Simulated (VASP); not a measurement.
# Zr3WSe2 (an interface model) in VASP: a series of runs

The runs below take Zr3WSe2 (an interface model) through single point, with PBEsol.

Program: VASP 6.6.1. These are calculated values, not measurements. Logs are shortened: lines on timing, memory, paths and dates and some standing lists are left out, and cuts for length are marked.

## Step 1: The cell of the first run

The cell holds layers of an interface, 6 atoms: a = 3.270 Å, b = 3.270 Å, c = 25.666 Å, α = 90.00°, β = 90.00°, γ = 120.00°.

## Step 2: Single point, PBEsol

INCAR reads:

```
SYSTEM = Zr3WSe2
PREC     = Accurate       ! precision mode
ENCUT    = 400            ! plane-wave cutoff, eV
EDIFF    = 1E-6           ! SCF threshold, eV
ISMEAR   = 1              ! smearing method
SIGMA    = 0.1            ! smearing width, eV
LREAL    = .FALSE.        ! projectors in reciprocal space
LASPH    = .TRUE.         ! aspherical terms in the spheres
NELM     = 120            ! most SCF steps
ALGO     = Normal         ! electronic algorithm
ISIF     = 2              ! what is computed and relaxed
LWAVE    = .FALSE.        ! write WAVECAR
LCHARG   = .FALSE.        ! write CHGCAR
LDIPOL   = .TRUE.       
IDIPOL   = 3            
DIPOL    = 0.5 0.5 0.488
GGA      = PS             ! functional
NBANDS   = 40             ! bands
GGA_COMPAT= .FALSE.      
NELMDL   = -8
```

KPOINTS reads:

```
Automatic mesh
0
G
  8 8 1
  0 0 0
```

POSCAR reads:

```
Zr3WSe2
1.0
    3.2702224421      0.0000000000      0.0000000000
   -1.6351112210      2.8320957109      0.0000000000
    0.0000000000      0.0000000000     25.6660974235
Zr Se W
3 2 1
Direct
    0.3333333333      0.6666666667      0.2727333215
    0.6666666667      0.3333333333      0.3649643522
    0.3333333333      0.6666666667      0.4621327652
    0.6666666667      0.3333333333      0.5413351850
    0.6666666667      0.3333333333      0.6749975776
    0.3333333333      0.6666666667      0.6099864023
```

Potentials or basis: VASP PAW PBE potentials, release 64 (Zr_sv, Se, W_sv).

Launch:

```
$ cat potpaw_PBE.64/Zr_sv/POTCAR potpaw_PBE.64/Se/POTCAR potpaw_PBE.64/W_sv/POTCAR > POTCAR
$ mpirun -np 1 vasp_std > vasp.out
```

OUTCAR:

```text
SYSTEM = Zr3WSe2
   PREC = Accurate
   ENCUT = 400
   EDIFF = 1E-6
   ISMEAR = 1
   LREAL = .FALSE.
   LASPH = .TRUE.
   NELM = 120
   ISIF = 2
   GGA = PS
   NELMDL = -8

 ion  position               nearest neighbor table
   1  0.333  0.667  0.273-   2 3.03   2 3.03   2 3.03
   2  0.667  0.333  0.365-   1 3.03   1 3.03   1 3.03   3 3.13   3 3.13   3 3.13
   3  0.333  0.667  0.462-   4 2.77   4 2.77   4 2.77   2 3.13   2 3.13   2 3.13
   4  0.667  0.333  0.541-   6 2.58   6 2.58   6 2.58   3 2.77   3 2.77   3 2.77
   5  0.667  0.333  0.675-   6 2.52   6 2.52   6 2.52
   6  0.333  0.667  0.610-   5 2.52   5 2.52   5 2.52   4 2.58   4 2.58   4 2.58

  LATTYP: Found a hexagonal cell.
 ALAT       =     3.2702224421
 C/A-ratio  =     7.8484255667

  Lattice vectors:

 A1 = (   3.2702224421,   0.0000000000,   0.0000000000)
 A2 = (  -1.6351112210,   2.8320957109,   0.0000000000)
 A3 = (   0.0000000000,   0.0000000000,  25.6660974235)

Analysis of symmetry for initial positions (statically):
=====================================================================
 Subroutine PRICEL returns:
 Original cell was already a primitive cell.

 Routine SETGRP: Setting up the symmetry group for a
 hexagonal supercell.

 Subroutine GETGRP returns: Found  6 space group operations
 (whereof  6 operations were pure point group operations)
 out of a pool of 24 trial point group operations.

The static configuration has the point symmetry C_3v.

Analysis of symmetry for dynamics (positions and initial velocities):
=====================================================================
 Subroutine PRICEL returns:
 Original cell was already a primitive cell.

 Routine SETGRP: Setting up the symmetry group for a
 hexagonal supercell.

 Subroutine GETGRP returns: Found  6 space group operations
 (whereof  6 operations were pure point group operations)
 out of a pool of 24 trial point group operations.

The dynamic configuration has the point symmetry C_3v.

 Subroutine INISYM returns: Found  6 space group operations
 (whereof  6 operations are pure point group operations),
 and found     1 'primitive' translations

----------------------------------------------------------------------------------------

                                     Primitive cell
[... 90 lines left out ...]
   ISIF   =      2    stress and relaxation
   ISYM   =      2    0-nonsym 1-usesym 2-fastsym
   POTIM  = 0.5000    time-step for ionic-motion
   TEBEG  =    0.0;   TEEND  =   0.0 temperature during run
   PSTRESS=    0.0 pullay stress
   NELECT =      62.0000    total number of electrons
   NUPDOWN=      -1.0000    fix difference up-down
   EMIN   =  10.00;   EMAX   =-10.00  energy-range for DOS
   EFERMI =   0.00;   METHOD = LEGACY
   ISMEAR =     1;   SIGMA  =   0.10  broadening in eV -4-tet -1-fermi 0-gaus
   EFERMI_NEDOS =   21; number of points for ismear=-14 and -15
   IALGO  =     38    algorithm
   IMIX   =      4    mixing-type and parameters
     AMIX     =   0.40;   BMIX     =  1.00
     AMIX_MAG =   1.60;   BMIX_MAG =  1.00
  volume/ion in A,a.u.               =      39.62       267.36
  Fermi-wavevector in a.u.,A,eV,Ry     =   1.045981  1.976617 14.885805  1.094076
  Thomas-Fermi vector in A             =   2.180800
   LORBIT       =      0    0 simple, 1 ext, 2 COOP (PROOUT), +10 PAW based schemes
   GGA     = PS    functional components
   LHFCALC =     F    Hartree Fock is set to
   AEXX    =    0.0000 exact exchange contribution
   IVDW    =     0    specifies the selected vdW correction
   LEPSILON=     F    determine dielectric tensor
   LRPA    =     F    only Hartree local field effects (RPA)
 non-spin polarized calculation
 Methfessel and Paxton  Order N= 1 SIGMA  =   0.10
  energy-cutoff  :      400.00
  volume of cell :      237.71
 maximum number of plane-waves:      4355
 NGX is ok and might be reduce to    24
   NGX = 11   NGY = 11   NGZ = 83

 dipolmoment           0.000000      0.000000      1.075026 electrons x Angstroem

 number of electron      62.0000000 magnetization

 dipolmoment           0.000000      0.000000     -0.021596 electrons x Angstroem

 Free energy of the ion-electron system (eV)
  ---------------------------------------------------
  ext. energy  EPLUGINS =         0.00000000
  ---------------------------------------------------
  free energy    TOTEN  =       -49.37341354 eV

  energy without entropy =      -49.36949623  energy(sigma->0) =      -49.37210777

 E-fermi :   2.5954     XC(G=0):  -6.4726

 val. band max:        2.5950603392   @ k =   0.1250   0.1250   0.0000
 cond. band min:       2.6023360030   @ k =   0.0000   0.0000   0.0000
 fundamental gap:      0.0072756638
 Fermi energy:         2.5954192466

 k-point     1 :       0.0000    0.0000    0.0000
  band No.  band energies     occupation
      1     -72.5240      2.00000
      2     -46.2756      2.00000
      3     -46.1733      2.00000
      4     -45.7479      2.00000
      5     -36.8364      2.00000
      6     -36.6218      2.00000
[... 419 lines left out ...]
     39       5.5531      0.00000
     40       5.7310      0.00000

------------------------ aborting loop because EDIFF is reached ----------------------------------------

 vacuum level on the upper side and lower side of the slab       (xc-potential included)        -0.356         0.023

  FORCE on cell =-STRESS in cart. coord.  units (eV):
  Direction    XX          YY          ZZ          XY          YZ          ZX
  --------------------------------------------------------------------------------------
  -------------------------------------------------------------------------------------
  Total       -1.4975869     -1.4975869      0.1670230     -0.0000000     -0.0000000     -0.0000000
  in kB      -10.0938664    -10.0938664      1.1257499     -0.0000000     -0.0000000     -0.0000000
  external PRESSURE =      -6.3539943 kB  Pullay stress =       0.0000000 kB

 VOLUME and BASIS-vectors are now :
 -----------------------------------------------------------------------------
  energy-cutoff  :      400.00
  volume of cell :      237.71
      direct lattice vectors                 reciprocal lattice vectors
     3.270222442  0.000000000  0.000000000     0.305789596  0.176547706  0.000000000
    -1.635111221  2.832095711  0.000000000     0.000000000  0.353095411  0.000000000
     0.000000000  0.000000000 25.666097423     0.000000000  0.000000000  0.038961903

 POSITION                                       TOTAL-FORCE (eV/Angst)
 -----------------------------------------------------------------------------------
     -0.00000      1.88806      7.00000        -0.000000      0.000000     -0.016939
      1.63511      0.94403      9.36721         0.000000     -0.000000     -0.018151
     -0.00000      1.88806     11.86114         0.000000     -0.000000      0.011446
      1.63511      0.94403     13.89396         0.000000     -0.000000     -0.012509
      1.63511      0.94403     17.32455         0.000000     -0.000000      0.040826
     -0.00000      1.88806     15.65597        -0.000000      0.000000     -0.004674
 -----------------------------------------------------------------------------------
    total drift:                                0.000001     -0.000000      0.000290

  FREE ENERGIE OF THE ION-ELECTRON SYSTEM (eV)
  ---------------------------------------------------
  free  energy   TOTEN  =       -49.3734135405 eV

  energy  without entropy=      -49.3694962330  energy(sigma->0) =      -49.37210777

 vacuum level on the upper side and lower side of the slab         6.412         6.798
```

OSZICAR:

```text
N       E                     dE             d eps       ncg     rms          rms(c)
DAV:   1     0.536926686754E+03    0.53693E+03   -0.29783E+04   952   0.117E+03
DAV:   2    -0.614183369210E+01   -0.54307E+03   -0.52938E+03   960   0.368E+02
DAV:   3    -0.486505724566E+02   -0.42509E+02   -0.41559E+02  1280   0.806E+01
DAV:   4    -0.533152605512E+02   -0.46647E+01   -0.46379E+01  1360   0.226E+01
[... 26 lines left out ...]
DAV:  31    -0.493734000795E+02   -0.21809E-04   -0.45083E-06   760   0.644E-03    0.411E-03
DAV:  32    -0.493734070967E+02   -0.70172E-05   -0.99115E-07   664   0.340E-03    0.316E-03
DAV:  33    -0.493734114267E+02   -0.43300E-05   -0.85577E-07   664   0.305E-03    0.202E-03
DAV:  34    -0.493734133822E+02   -0.19555E-05   -0.11655E-06   680   0.354E-03    0.584E-04
DAV:  35    -0.493734135405E+02   -0.15825E-06   -0.22994E-07   504   0.173E-03
   1 F= -.49373414E+02 E0= -.49372108E+02  d E =-.391731E-02
```

stdout:

```text
POSCAR found type information on POSCAR ZrSeW
 POSCAR found :  3 types and       6 ions
 scaLAPACK will be used
 -----------------------------------------------------------------------------
|                                                                             |
|                                                                             |
|     You enforced a specific xc type in the INCAR file but a different       |
|     I HOPE YOU KNOW WHAT YOU ARE DOING!                                     |
|                                                                             |
 -----------------------------------------------------------------------------

 LDA part: xc-table for (Slater+PW92), standard interpolation
 POSCAR, INCAR and KPOINTS ok, starting setup
 FFT: planning ... GRIDC
 FFT: planning ... GRID_SOFT
 FFT: planning ... GRID
 WAVECAR not read
 entering main loop
```

It took 4 min on 1 thread of Intel Xeon 8481C, shared host; peak memory 0.32 GiB.

What came out:

| Quantity | Value |
| --- | --- |
| Free energy | -49.3734 eV |
| Largest force | 0.041 eV/Å |
| Band gap on the k mesh | zero (bands 31 and 32 overlap by 0.63 eV) |

Forces on the atoms (eV/Å):
```
Zr   0.000  0.000 -0.017
Zr   0.000  0.000 -0.018
Zr   0.000  0.000  0.011
Se   0.000  0.000 -0.013
Se   0.000  0.000  0.041
W    0.000  0.000 -0.005
```

Levels at points of the mesh, in eV from the Fermi level:
| k point | band 28 | band 29 | band 30 | band 31 | band 32 | band 33 | band 34 | band 35 |
| --- | --- | --- | --- | --- | --- | --- | --- | --- |
| (0.00, 0.00, 0.00) | -1.43 | -0.03 | 0.01 | 0.01 | 0.67 | 0.67 | 0.84 | 1.06 |
| (0.50, 0.00, 0.00) | -2.12 | -1.43 | -0.72 | 0.39 | 0.70 | 1.14 | 1.26 | 1.31 |

Caveat: the PAW data sets were made with another functional, which shifts forces and pressure a little; spin-orbit coupling is left out, which moves the levels of the heavy elements.

## Step 3: Single point, PBEsol

INCAR reads:

```
SYSTEM = Zr3WSe2
PREC = Accurate
ENCUT = 400
EDIFF = 1E-6
ISMEAR = 1
SIGMA = 0.1
LREAL = .False.
LASPH = .True.
NELM = 120
ALGO = Normal
ISIF = 2
LWAVE = .False.
LCHARG = .False.
LDIPOL = .True.
IDIPOL = 3
DIPOL = 0.5 0.5 0.487
GGA = PS
NBANDS = 40
GGA_COMPAT = .False.
NELMDL = -8
```

KPOINTS reads:

```
regular mesh
0
Gamma
  12 12 1
  0 0 0
```

POSCAR reads:

```
Zr3WSe2
1.0
    3.2702224421      0.0000000000      0.0000000000
   -1.6351112210      2.8320957109      0.0000000000
    0.0000000000      0.0000000000     25.6660974235
Zr Se W
3 2 1
Direct
    0.3333333333      0.6666666667      0.2727333215
    0.6666666667      0.3333333333      0.3641934485
    0.3333333333      0.6666666667      0.4625539589
    0.6666666667      0.3333333333      0.5410044359
    0.6666666667      0.3333333333      0.6746577925
    0.3333333333      0.6666666667      0.6096721514
```

Potentials or basis: VASP PAW PBE potentials, release 64 (Zr_sv, Se, W_sv).

Launch:

```
$ cat potpaw_PBE.64/Zr_sv/POTCAR potpaw_PBE.64/Se/POTCAR potpaw_PBE.64/W_sv/POTCAR > POTCAR
$ mpirun -np 1 vasp_std > vasp.out
```

Wall time 6.3 min (1 thread of Intel Xeon 8481C, shared host); peak memory 0.36 GiB.

It converged, with:

- Free energy: -49.3673 eV
- Largest force: 0.060 eV/Å
- Band gap on the k mesh: zero (bands 31 and 32 overlap by 0.78 eV)

Forces in eV/Å, atoms in the order of the input:
```
Zr   0.000  0.000 -0.006
Zr   0.000  0.000  0.000
Zr   0.000  0.000 -0.009
Se   0.000  0.000 -0.030
Se   0.000  0.000  0.060
W    0.000  0.000 -0.014
```

Levels at points of the mesh, in eV from the Fermi level:
```csv
k point,band 28,band 29,band 30,band 31,band 32,band 33,band 34,band 35
"(0.00, 0.00, 0.00)",-1.42,-0.06,-0.04,-0.04,0.67,0.67,0.78,1.05
"(0.50, 0.00, 0.00)",-2.11,-1.44,-0.70,0.39,0.70,1.14,1.22,1.30
```

Caveat: the PAW data sets were made with another functional, which shifts forces and pressure a little; spin-orbit coupling is left out, which moves the levels of the heavy elements.

The gap in the log of VASP goes by the Fermi energy; the results here count the filled bands.